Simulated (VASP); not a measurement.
# Rb (P6_3/mmc) in VASP: further runs

Runs on Rb. Level: PBEsol. Tasks: single point, relaxation of cell and atoms.

Everything below comes from runs of VASP 6.6.1. Logs are shortened: lines on timing, memory, paths and dates and some standing lists are left out, and cuts for length are marked.

### Step 1. The cell of the first run

The structure is hexagonal, space group P6_3/mmc (No. 194). Conventional cell: a = 4.572 Å, b = 4.572 Å, c = 7.497 Å, α = 90.00°, β = 90.00°, γ = 120.00°.

### Step 2. Single point, PBEsol

The input, INCAR:

```
SYSTEM = Rb
ALGO = Normal ; EDIFF = 1E-7
ENCUT = 520 ; GGA = PS
ISIF = 2 ; ISMEAR = 0
LASPH = .TRUE. ; LCHARG = .FALSE.
LREAL = .FALSE. ; LWAVE = .FALSE.
NBANDS = 16 ; NELM = 100
PREC = Accurate ; SIGMA = 0.1
```

The input, KPOINTS:

```
k-points
0
G
  6 6 4
  0 0 0
```

The input, POSCAR:

```
Rb
1.0
    4.5717111908      0.0000000000      0.0000000000
   -2.2858555954      3.9592180299      0.0000000000
    0.0000000000      0.0000000000      7.4970439967
Rb
2
Direct
    0.3333333333      0.6666666667      0.2500000000
    0.6666666667      0.3333333333      0.7500000000
```

Potentials or basis: VASP PAW PBE potentials, release 64 (Rb_sv).

Run with:

```
> cat potpaw_PBE.64/Rb_sv/POTCAR > POTCAR
> mpirun -np 1 vasp_std > vasp.out
```

OUTCAR:

```text
SYSTEM = Rb
   EDIFF = 1E-7
   ENCUT = 520
   GGA = PS
   ISIF = 2
   ISMEAR = 0
   LASPH = .TRUE.
   LREAL = .FALSE.
   NELM = 100
   PREC = Accurate

 ion  position               nearest neighbor table
   1  0.333  0.667  0.250-   2 4.58   2 4.58   2 4.58   2 4.58   2 4.58   2 4.58
   2  0.667  0.333  0.750-   1 4.58   1 4.58   1 4.58   1 4.58   1 4.58   1 4.58

  LATTYP: Found a hexagonal cell.
 ALAT       =     4.5717111908
 C/A-ratio  =     1.6398769922

  Lattice vectors:

 A1 = (   4.5717111908,   0.0000000000,   0.0000000000)
 A2 = (  -2.2858555954,   3.9592180299,   0.0000000000)
 A3 = (   0.0000000000,   0.0000000000,   7.4970439967)

Analysis of symmetry for initial positions (statically):
=====================================================================
 Subroutine PRICEL returns:
 Original cell was already a primitive cell.

 Routine SETGRP: Setting up the symmetry group for a
 hexagonal supercell.

 Subroutine GETGRP returns: Found 24 space group operations
 (whereof 12 operations were pure point group operations)
 out of a pool of 24 trial point group operations.

The static configuration has the point symmetry D_3d.
 The point group associated with its full space group is D_6h.

Analysis of symmetry for dynamics (positions and initial velocities):
=====================================================================
 Subroutine PRICEL returns:
 Original cell was already a primitive cell.

 Routine SETGRP: Setting up the symmetry group for a
 hexagonal supercell.

 Subroutine GETGRP returns: Found 24 space group operations
 (whereof 12 operations were pure point group operations)
 out of a pool of 24 trial point group operations.

The dynamic configuration has the point symmetry D_3d.
 The point group associated with its full space group is D_6h.

 Subroutine INISYM returns: Found 24 space group operations
 (whereof 12 operations are pure point group operations),
 and found     1 'primitive' translations

----------------------------------------------------------------------------------------

                                     Primitive cell

  volume of cell :     135.6995

  direct lattice vectors                    reciprocal lattice vectors
     4.571711191  0.000000000  0.000000000     0.218736477  0.126287564  0.000000000
    -2.285855595  3.959218030  0.000000000     0.000000000  0.252575128  0.000000000
     0.000000000  0.000000000  7.497043997     0.000000000  0.000000000  0.133385905

  length of vectors
     4.571711191  4.571711191  7.497043997     0.252575128  0.252575128  0.133385905

  position of ions in fractional coordinates (direct lattice)
     0.333333333  0.666666667  0.250000000
     0.666666667  0.333333333  0.750000000

  ion indices of the primitive-cell ions
   primitive index   ion index
                 1           1
                 2           2

----------------------------------------------------------------------------------------

 KPOINTS: k-points

Automatic generation of k-mesh.
 Grid dimensions read from file:
 generate k-points for:    6    6    4

 Generating k-lattice:

  Cartesian coordinates                     Fractional coordinates (reciprocal lattice)
     0.036456080  0.021047927  0.000000000     0.166666667  0.000000000  0.000000000
     0.000000000  0.042095855  0.000000000     0.000000000  0.166666667  0.000000000
     0.000000000  0.000000000  0.033346476     0.000000000  0.000000000  0.250000000

  Length of vectors
     0.042095855  0.042095855  0.033346476

  Shift w.r.t. Gamma in fractional coordinates (k-lattice)
     0.000000000  0.000000000  0.000000000

 Subroutine IBZKPT returns following result:
 ===========================================

 Found     21 irreducible k-points:

 Following reciprocal coordinates:
            Coordinates               Weight
  0.000000  0.000000  0.000000      1.000000
  0.166667  0.000000  0.000000      6.000000
  0.333333  0.000000  0.000000      6.000000
  0.500000 -0.000000  0.000000      3.000000
  0.166667  0.166667  0.000000      6.000000
  0.333333  0.166667  0.000000     12.000000
[... 13 lines left out ...]
  0.333333  0.166667  0.500000     12.000000
  0.333333  0.333333  0.500000      2.000000
   k-points           NKPTS =     21   k-points in BZ     NKDIM =     21   number of bands    NBANDS=     16
   number of dos      NEDOS =    301   number of ions     NIONS =      2
   total plane-waves  NPLWV =  72576
   dimension x,y,z NGX =    36 NGY =   36 NGZ =   56
   dimension x,y,z NGXF=    72 NGYF=   72 NGZF=  112
   ions per type =               2
   NGX,Y,Z   is equivalent  to a cutoff of  13.09, 13.09, 12.42 a.u.
   NGXF,Y,Z  is equivalent  to a cutoff of  26.18, 26.18, 24.84 a.u.
 SYSTEM =  Rb
   PREC   = accura    normal or accurate (medium, high low for compatibility)
   ISTART =      0    job   : 0-new  1-cont  2-samecut
   ICHARG =      2    charge: 1-file 2-atom 10-const
   ISPIN  =      1    spin polarized calculation?
   LNONCOLLINEAR =      F non collinear calculations
   LSORBIT =      F    spin-orbit coupling
   LASPH  =      T    aspherical Exc in radial PAW
   ENCUT  =  520.0 eV  38.22 Ry    6.18 a.u.   8.50  8.50 13.94*2*pi/ulx,y,z
   NELM   =    100;   NELMIN=  2; NELMDL= -5     # of ELM steps
   EDIFF  = 0.1E-06   stopping-criterion for ELM
   LREAL  =      F    real-space projection
   EDIFFG = 0.1E-05   stopping-criterion for IOM
   NSW    =      0    number of steps for IOM
   IBRION =     -1    ionic relax: 0-MD 1-quasi-New 2-CG
   NFREE  =      0    steps in history (QN), initial steepest desc. (CG)
   ISIF   =      2    stress and relaxation
   ISYM   =      2    0-nonsym 1-usesym 2-fastsym
   POTIM  = 0.5000    time-step for ionic-motion
   TEBEG  =    0.0;   TEEND  =   0.0 temperature during run
   PSTRESS=    0.0 pullay stress
   NELECT =      18.0000    total number of electrons
   NUPDOWN=      -1.0000    fix difference up-down
   EMIN   =  10.00;   EMAX   =-10.00  energy-range for DOS
   EFERMI =   0.00;   METHOD = LEGACY
   ISMEAR =     0;   SIGMA  =   0.10  broadening in eV -4-tet -1-fermi 0-gaus
   EFERMI_NEDOS =   21; number of points for ismear=-14 and -15
   IALGO  =     38    algorithm
   IMIX   =      4    mixing-type and parameters
     AMIX     =   0.40;   BMIX     =  1.00
     AMIX_MAG =   1.60;   BMIX_MAG =  1.00
  volume/ion in A,a.u.               =      67.85       457.87
  Fermi-wavevector in a.u.,A,eV,Ry     =   0.834910  1.577751  9.484273  0.697074
  Thomas-Fermi vector in A             =   1.948380
   LORBIT       =      0    0 simple, 1 ext, 2 COOP (PROOUT), +10 PAW based schemes
   GGA     = PS    functional components
   LHFCALC =     F    Hartree Fock is set to
   AEXX    =    0.0000 exact exchange contribution
   IVDW    =     0    specifies the selected vdW correction
   LEPSILON=     F    determine dielectric tensor
   LRPA    =     F    only Hartree local field effects (RPA)
 non-spin polarized calculation
 Gauss-broadening in eV      SIGMA  =   0.10
  energy-cutoff  :      520.00
  volume of cell :      135.70
 maximum number of plane-waves:      3693
 NGX is ok and might be reduce to    36
   NGX = 17   NGY = 17   NGZ = 27

 number of electron      18.0000000 magnetization

 Free energy of the ion-electron system (eV)
  ---------------------------------------------------
  ext. energy  EPLUGINS =         0.00000000
  ---------------------------------------------------
  free energy    TOTEN  =        -1.94079228 eV

  energy without entropy =       -1.93469507  energy(sigma->0) =       -1.93774367

 E-fermi :   0.6855     XC(G=0):  -6.3099

 val. band max:        0.5944552822   @ k =   0.3333   0.1667   0.2500
 cond. band min:       0.7235142633   @ k =   0.0000   0.0000   0.0000
 fundamental gap:      0.1290589811
 Fermi energy:         0.6855079903

 k-point     1 :       0.0000    0.0000    0.0000
  band No.  band energies     occupation
      1     -28.0455      2.00000
      2     -28.0303      2.00000
      3     -12.2957      2.00000
      4     -12.0729      2.00000
      5     -12.0729      2.00000
      6     -12.0417      2.00000
[... 8 lines left out ...]
     15       4.8914      0.00000
     16       4.8914      0.00000

 k-point     2 :       0.1667    0.0000    0.0000
  band No.  band energies     occupation
      1     -28.0420      2.00000
      2     -28.0286      2.00000
      3     -12.2732      2.00000
      4     -12.1230      2.00000
      5     -12.0920      2.00000
      6     -12.0881      2.00000
[... 8 lines left out ...]
     15       4.7005      0.00000
     16       4.9224      0.00000

 k-point     3 :       0.3333    0.0000    0.0000
  band No.  band energies     occupation
      1     -28.0344      2.00000
      2     -28.0257      2.00000
      3     -12.2243      2.00000
      4     -12.2194      2.00000
      5     -12.1879      2.00000
      6     -12.1166      2.00000
[... 8 lines left out ...]
     15       4.4774      0.00000
     16       5.5275      0.00000

 k-point     4 :       0.5000   -0.0000    0.0000
  band No.  band energies     occupation
      1     -28.0300      2.00000
      2     -28.0250      2.00000
      3     -12.2747      2.00000
      4     -12.2332      2.00000
      5     -12.1801      2.00000
      6     -12.1304      2.00000
[... 8 lines left out ...]
     15       4.2772      0.00000
     16       6.0564      0.00000
[... 267 lines left out ...]
 k-point    19 :       0.1667    0.1667    0.5000
  band No.  band energies     occupation
      1     -28.0314      2.00000
      2     -28.0314      2.00000
      3     -12.2176      2.00000
      4     -12.2176      2.00000
      5     -12.1145      2.00000
      6     -12.1145      2.00000
[... 8 lines left out ...]
     15       4.6776      0.00000
     16       4.6776      0.00000

 k-point    20 :       0.3333    0.1667    0.5000
  band No.  band energies     occupation
      1     -28.0275      2.00000
      2     -28.0275      2.00000
      3     -12.2624      2.00000
      4     -12.2624      2.00000
      5     -12.1434      2.00000
      6     -12.1434      2.00000
[... 8 lines left out ...]
     15       4.6694      0.00000
     16       4.6694      0.00000

 k-point    21 :       0.3333    0.3333    0.5000
  band No.  band energies     occupation
      1     -28.0262      2.00000
      2     -28.0262      2.00000
      3     -12.2427      2.00000
      4     -12.2427      2.00000
      5     -12.1934      2.00000
      6     -12.1934      2.00000
[... 8 lines left out ...]
     15       4.8327      0.00000
     16       4.8327      0.00000

------------------------ aborting loop because EDIFF is reached ----------------------------------------

  FORCE on cell =-STRESS in cart. coord.  units (eV):
  Direction    XX          YY          ZZ          XY          YZ          ZX
  --------------------------------------------------------------------------------------
  -------------------------------------------------------------------------------------
  Total        1.0607142      1.0607142      0.8011226     -0.0000000      0.0000000      0.0000000
  in kB       12.5236441     12.5236441      9.4586972     -0.0000000      0.0000000      0.0000000
  external PRESSURE =      11.5019951 kB  Pullay stress =       0.0000000 kB

 VOLUME and BASIS-vectors are now :
 -----------------------------------------------------------------------------
  energy-cutoff  :      520.00
  volume of cell :      135.70
      direct lattice vectors                 reciprocal lattice vectors
     4.571711191  0.000000000  0.000000000     0.218736477  0.126287564  0.000000000
    -2.285855595  3.959218030  0.000000000     0.000000000  0.252575128  0.000000000
     0.000000000  0.000000000  7.497043997     0.000000000  0.000000000  0.133385905

 POSITION                                       TOTAL-FORCE (eV/Angst)
 -----------------------------------------------------------------------------------
     -0.00000      2.63948      1.87426        -0.000000      0.000000     -0.000000
      2.28586      1.31974      5.62278         0.000000     -0.000000      0.000000
 -----------------------------------------------------------------------------------
    total drift:                               -0.000000      0.000000     -0.000000

  FREE ENERGIE OF THE ION-ELECTRON SYSTEM (eV)
  ---------------------------------------------------
  free  energy   TOTEN  =        -1.9407922772 eV

  energy  without entropy=       -1.9346950705  energy(sigma->0) =       -1.93774367
```

Run time: 17 s. Hardware: 1 thread of Intel Xeon 6975P-C (Granite Rapids), shared host; peak memory 0.24 GiB.

Results:

| Quantity | Value |
| --- | --- |
| Free energy | -1.9408 eV |
| Pressure | 1.2 GPa |
| Band gap on the k mesh | zero (band 9 reaches 1.77 eV, above the bottom of band 10 at -0.83 eV) |

Caveat: the PAW data sets were made with another functional, which shifts forces and pressure a little.

### Step 3. Single point, PBEsol

This run uses another cell than the first one, of 86.48 Å³/atom, 1.275 times its volume.

The input, INCAR:

```
SYSTEM = Rb
  PREC = Accurate
  ENCUT = 520
  EDIFF = 1E-6
  ISMEAR = 0
  SIGMA = 0.1
  LREAL = .FALSE.
  LASPH = .TRUE.
  NELM = 80
  ALGO = Fast
  ISIF = 2
  LWAVE = .FALSE.
  LCHARG = .TRUE.
  GGA = PS
  LELF = .TRUE.
  LVHAR = .TRUE.
  NBANDS = 16
```

The input, KPOINTS:

```
regular mesh
0
G
  12 12 6
  0 0 0
```

The input, POSCAR:

```
Rb
1.0
    4.9663491853      0.0000000000      0.0000000000
   -2.4831745927      4.3009845586      0.0000000000
    0.0000000000      0.0000000000      8.0972585833
Rb
2
Direct
    0.3333333333      0.6666666667      0.2500000000
    0.6666666667      0.3333333333      0.7500000000
```

Potentials or basis: VASP PAW PBE potentials, release 64 (Rb_sv).

Run with:

```
> cat potpaw_PBE.64/Rb_sv/POTCAR > POTCAR
> mpirun -np 1 vasp_std > vasp.out
```

Run time: 86 s. Hardware: 1 thread of Intel Xeon 6975P-C (Granite Rapids), shared host; peak memory 0.38 GiB.

It converged, with:

```
Free energy            : -2.0564 eV
Pressure               : 0.0 GPa
Band gap on the k mesh : zero (band 9 reaches 1.12 eV, above the bottom of band 10 at -1.28 eV)
```

Levels at points of the mesh, in eV from the Fermi level:
| k point | band 5 | band 6 | band 7 | band 8 | band 9 | band 10 | band 11 | band 12 | band 13 | band 14 |
| --- | --- | --- | --- | --- | --- | --- | --- | --- | --- | --- |
| (0.00, 0.00, 0.00) | -12.86 | -12.85 | -12.85 | -12.85 | -2.03 | 0.14 | 0.71 | 3.53 | 3.53 | 3.61 |
| (0.50, 0.00, 0.00) | -12.91 | -12.89 | -12.87 | -12.86 | 0.05 | 0.34 | 1.31 | 1.57 | 2.13 | 2.56 |
| (0.00, 0.00, 0.50) | -12.85 | -12.85 | -12.85 | -12.85 | -1.32 | -1.32 | 2.37 | 2.37 | 3.57 | 3.57 |
| (0.50, 0.00, 0.50) | -12.88 | -12.88 | -12.88 | -12.88 | 0.41 | 0.41 | 0.96 | 0.96 | 2.56 | 2.56 |

Caveat: the PAW data sets were made with another functional, which shifts forces and pressure a little.

### Step 4. Relaxation of cell and atoms, PBEsol

This run uses another cell than the first one, of 86.48 Å³/atom, 1.275 times its volume.

The input, INCAR:

```
SYSTEM = Rb
ALGO = Fast ; EDIFF = 1E-6
EDIFFG = -0.01 ; ENCUT = 600
GGA = PS ; IBRION = 2
ISIF = 3 ; ISMEAR = 0
LASPH = .TRUE. ; LCHARG = .FALSE.
LREAL = .FALSE. ; LWAVE = .FALSE.
NELM = 60 ; NSW = 80
PREC = Accurate ; SIGMA = 0.1
```

The input, KPOINTS:

```
k-points
0
G
  12 12 6
  0 0 0
```

POSCAR is that of step 3.

Potentials or basis: VASP PAW PBE potentials, release 64 (Rb_sv).

Run with:

```
> cat potpaw_PBE.64/Rb_sv/POTCAR > POTCAR
> mpirun -np 1 vasp_std > vasp.out
```

OUTCAR:

```text
SYSTEM = Rb
   EDIFF = 1E-6
   EDIFFG = -0.01
   ENCUT = 600
   GGA = PS
   IBRION = 2
   ISIF = 3
   ISMEAR = 0
   LASPH = .TRUE.
   LREAL = .FALSE.
   NELM = 60
   NSW = 80
   PREC = Accurate

 ion  position               nearest neighbor table
   1  0.333  0.667  0.250-   2 4.96   2 4.96   2 4.96   2 4.96   2 4.96   2 4.96
   2  0.667  0.333  0.750-   1 4.96   1 4.96   1 4.96   1 4.96   1 4.96   1 4.96

  LATTYP: Found a hexagonal cell.
 ALAT       =     4.9663491853
 C/A-ratio  =     1.6304247408

  Lattice vectors:
[... 569 lines left out ...]
      9      -0.8394      2.00000
     10       0.6278      0.00000
     11       1.4817      0.00000
     12       1.6612      0.00000
     13       2.5641      0.00000

 [... further k-points ...]
[... 5 lines left out ...]
  --------------------------------------------------------------------------------------
  -------------------------------------------------------------------------------------
  Total        0.0073896      0.0073896     -0.0007599     -0.0000000     -0.0000000     -0.0000000
  in kB        0.0684524      0.0684524     -0.0070390     -0.0000000     -0.0000000     -0.0000000
  external PRESSURE =       0.0432886 kB  Pullay stress =       0.0000000 kB

 VOLUME and BASIS-vectors are now :
 -----------------------------------------------------------------------------
  energy-cutoff  :      600.00
  volume of cell :      172.96
      direct lattice vectors                 reciprocal lattice vectors
     4.966349185  0.000000000  0.000000000     0.201355153  0.116252452  0.000000000
    -2.483174593  4.300984559  0.000000000     0.000000000  0.232504904  0.000000000
     0.000000000  0.000000000  8.097258583     0.000000000  0.000000000  0.123498588

 POSITION                                       TOTAL-FORCE (eV/Angst)
 -----------------------------------------------------------------------------------
     -0.00000      2.86732      2.02431         0.000000      0.000000     -0.000000
      2.48317      1.43366      6.07294        -0.000000      0.000000      0.000000
 -----------------------------------------------------------------------------------
    total drift:                               -0.000000      0.000000     -0.000000

  FREE ENERGIE OF THE ION-ELECTRON SYSTEM (eV)
  ---------------------------------------------------
  free  energy   TOTEN  =        -2.0563912553 eV

  energy  without entropy=       -2.0474980698  energy(sigma->0) =       -2.05194466

 reached required accuracy - stopping structural energy minimisation
```

OSZICAR:

```text
N       E                     dE             d eps       ncg     rms          rms(c)
DAV:   1     0.132179702103E+03    0.13218E+03   -0.74820E+03  1976   0.117E+03
DAV:   2     0.115429033656E+02   -0.12064E+03   -0.11612E+03  2906   0.218E+02
DAV:   3    -0.131330412065E+01   -0.12856E+02   -0.12674E+02  2356   0.745E+01
DAV:   4    -0.205146936075E+01   -0.73817E+00   -0.73735E+00  3324   0.128E+01
DAV:   5    -0.205703854411E+01   -0.55692E-02   -0.55680E-02  2563   0.140E+00    0.168E+00
RMM:   6    -0.205581394545E+01    0.12246E-02   -0.42773E-03  2071   0.436E-01    0.104E+00
RMM:   7    -0.205621733100E+01   -0.40339E-03   -0.94462E-03  2069   0.603E-01    0.735E-02
RMM:   8    -0.205637010815E+01   -0.15278E-03   -0.68181E-04  2279   0.161E-01    0.132E-02
RMM:   9    -0.205638540842E+01   -0.15300E-04   -0.15035E-04  2612   0.604E-02    0.119E-02
RMM:  10    -0.205638930520E+01   -0.38968E-05   -0.34289E-05  2668   0.319E-02    0.718E-03
RMM:  11    -0.205639047609E+01   -0.11709E-05   -0.16173E-05  2137   0.173E-02    0.121E-03
RMM:  12    -0.205639125533E+01   -0.77924E-06   -0.63135E-06  1969   0.115E-02
   1 F= -.20563913E+01 E0= -.20519447E+01  d E =-.205639E+01
```

Wall time 84 s (1 thread of Intel Xeon 6975P-C (Granite Rapids), shared host); peak memory 0.42 GiB.

Results:

| Quantity | Value |
| --- | --- |
| Free energy | -2.0564 eV |
| Pressure after relaxing | 0.0 GPa |
| Band gap on the k mesh | zero (band 9 reaches 1.12 eV, above the bottom of band 10 at -1.28 eV) |

Final structure:
```xyz
2
Lattice="4.9663 0.0000 0.0000 -2.4832 4.3010 0.0000 0.0000 0.0000 8.0973" Properties=species:S:1:pos:R:3 pbc="T T T"
Rb    0.0000    2.8673    2.0243
Rb    2.4832    1.4337    6.0729
```

Caveat: the relaxation stopped at its first step, so nothing moved; the PAW data sets were made with another functional, which shifts forces and pressure a little.

### Step 5. Overview

```csv
task,cell,k mesh,cutoff (eV),gap on the mesh (eV),pressure (GPa)
single point,"a = 4.572, b = 4.572, c = 7.497 Å, angles 90.0, 90.0, 120.0°, 2 atoms",6 × 6 × 4,520,none,1.2
single point,"a = 4.966, b = 4.966, c = 8.097 Å, angles 90.0, 90.0, 120.0°, 2 atoms",12 × 12 × 6,520,none,0.0
relaxation of cell and atoms,"relaxed from a = 4.966, b = 4.966, c = 8.097 Å, angles 90.0, 90.0, 120.0°, 2 atoms",12 × 12 × 6,600,none,0.0
```

Alike in all rows: level PBEsol; potentials or basis VASP PAW PBE potentials, release 64 (Rb_sv); no spin polarisation; smearing gaussian 0.1 eV.

Caveats: the PAW data sets were made with another functional, which shifts forces and pressure a little; the relaxation stopped at its first step, so nothing moved (some runs).

Total energies depend on the potentials used, so only differences within one code and one set of settings carry meaning.
